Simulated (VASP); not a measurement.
Set up this calculation in VASP 6.6.1, as the native input.

| Quantity | Value |
| --- | --- |
| Task | electric field gradients |
| Functional | PBE |
| Potentials or basis | VASP PAW PBE potentials, release 64 (Al, O) |
| Cutoff | 520 eV |
| k mesh | 6 × 6 × 6 |
| Occupations | fermi-dirac, width 0.05 eV |
| Spin | no spin polarisation |
| Dipole correction | no |
| Further INCAR settings | ALGO = Normal; EDIFF = 1e-08; NBANDS = 35 |

The structure of Al2O3 lies in POSCAR:

```
Al2O3
1.0
    2.4025136104      1.3870918797      4.3720844159
   -2.4025136104      1.3870918797      4.3720844159
    0.0000000000     -2.7741837594      4.3720844159
Al O
4 6
Direct
    0.6479040000      0.6479040000      0.6479040000
    0.8520960000      0.8520960000      0.8520960000
    0.1479040000      0.1479040000      0.1479040000
    0.3520960000      0.3520960000      0.3520960000
    0.4438545000      0.0561455000      0.7500000000
    0.9438545000      0.2500000000      0.5561455000
    0.0561455000      0.7500000000      0.4438545000
    0.7500000000      0.4438545000      0.0561455000
    0.2500000000      0.5561455000      0.9438545000
    0.5561455000      0.9438545000      0.2500000000
```

These files were run (other wordings do the same):

INCAR

```
SYSTEM = Al2O3
ALGO = Normal
EDIFF = 1E-8
ENCUT = 520
GGA = PE
GGA_COMPAT = .False.
ISIF = 2
ISMEAR = -1
LASPH = .True.
LCHARG = .False.
LEFG = .True.
LREAL = .False.
LWAVE = .False.
NBANDS = 35
NELM = 120
PREC = Accurate
SIGMA = 0.05
```

KPOINTS

```
k-points
0
Gamma
  6 6 6
  0 0 0
```

Potentials or basis: VASP PAW PBE potentials, release 64 (Al, O).

The run is started by

```bash
$ cat potpaw_PBE.64/Al/POTCAR potpaw_PBE.64/O/POTCAR > POTCAR
$ mpirun -np 1 vasp_std > vasp.out
```

It gave:

- Pressure: 0.3 GPa
- Largest force: 0.013 eV/Å
- Band gap on the k mesh: 5.88 eV
- Largest electric field gradient by atom: Al +5.8; O -39.0 V/Å²

Caveat: without QUAD_EFG the Cq values of the log hold for a quadrupole moment of 1 mb, not for the nuclei.

It took 2.5 min on 1 thread of Oxide Virtual Turin-like Processor (shared host), peak memory 0.23 GiB.
